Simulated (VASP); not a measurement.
A run of VASP 6.6.1 is set up as follows.

POSCAR

```
SrTiO3
1.0
    3.9068515009      0.0000000000      0.0000000000
    0.0000000000      3.9068515009      0.0000000000
    0.0000000000      0.0000000000      3.9068515009
Sr Ti O
1 1 3
Direct
    0.0000000000      0.0000000000      0.0000000000
    0.5000000000      0.5000000000      0.5000000000
    0.5000000000      0.0000000000      0.5000000000
    0.5000000000      0.5000000000      0.0000000000
    0.0000000000      0.5000000000      0.5000000000
```

Contents of INCAR.step1:

```
SYSTEM = SrTiO3
ALGO     = Normal         ! electronic algorithm
EDIFF    = 1E-4           ! SCF threshold, eV
ENCUT    = 520            ! plane-wave cutoff, eV
GGA      = PE             ! functional
ISMEAR   = 0              ! smearing method
LASPH    = .TRUE.         ! aspherical terms in the spheres
LCHARG   = .FALSE.        ! write CHGCAR
LREAL    = .FALSE.        ! projectors in reciprocal space
LWAVE    = .TRUE.         ! write WAVECAR
NBANDS   = 28             ! bands
NELM     = 60             ! most SCF steps
PREC     = Accurate       ! precision mode
SIGMA    = 0.01           ! smearing width, eV
```

The input INCAR.step2:

```
SYSTEM = SrTiO3
ALGO     = Normal         ! electronic algorithm
EDIFF    = 1E-6           ! SCF threshold, eV
ENCUT    = 520            ! plane-wave cutoff, eV
ISIF     = 2              ! what is computed and relaxed
ISMEAR   = 0              ! smearing method
ISTART   = 1            
LASPH    = .TRUE.         ! aspherical terms in the spheres
LCHARG   = .FALSE.        ! write CHGCAR
LMIXTAU  = .TRUE.       
LREAL    = .FALSE.        ! projectors in reciprocal space
LWAVE    = .FALSE.        ! write WAVECAR
METAGGA  = R2SCAN         ! meta-GGA
NBANDS   = 28             ! bands
NELM     = 60             ! most SCF steps
PREC     = Accurate       ! precision mode
SIGMA    = 0.01           ! smearing width, eV
```

The input KPOINTS:

```
k-points
0
G
  6 6 6
  0 0 0
```

Potentials or basis: VASP PAW PBE potentials, release 64 (Sr_sv, Ti_sv, O).

Launch:

```bash
$ cat potpaw_PBE.64/Sr_sv/POTCAR potpaw_PBE.64/Ti_sv/POTCAR potpaw_PBE.64/O/POTCAR > POTCAR
$ cp INCAR.step1 INCAR
$ mpirun -np 1 vasp_std > vasp.out
$ cp INCAR.step2 INCAR
$ mpirun -np 1 vasp_std > vasp.out
```

(1) Predict the pressure.

(2) Predict the band gap on the k mesh.

Results:

(1) 0.9 GPa.

(2) 2.27 eV (least direct gap 2.66 eV).

Caveat: the PAW data sets were made with another functional, which shifts forces and pressure a little.

Run time: the r2SCAN single point behind this (5 atoms in its input) needed 2.5 min of wall time on one MPI rank of Intel Xeon Platinum 8488C (Sapphire Rapids). The host was shared, so the time is rough.
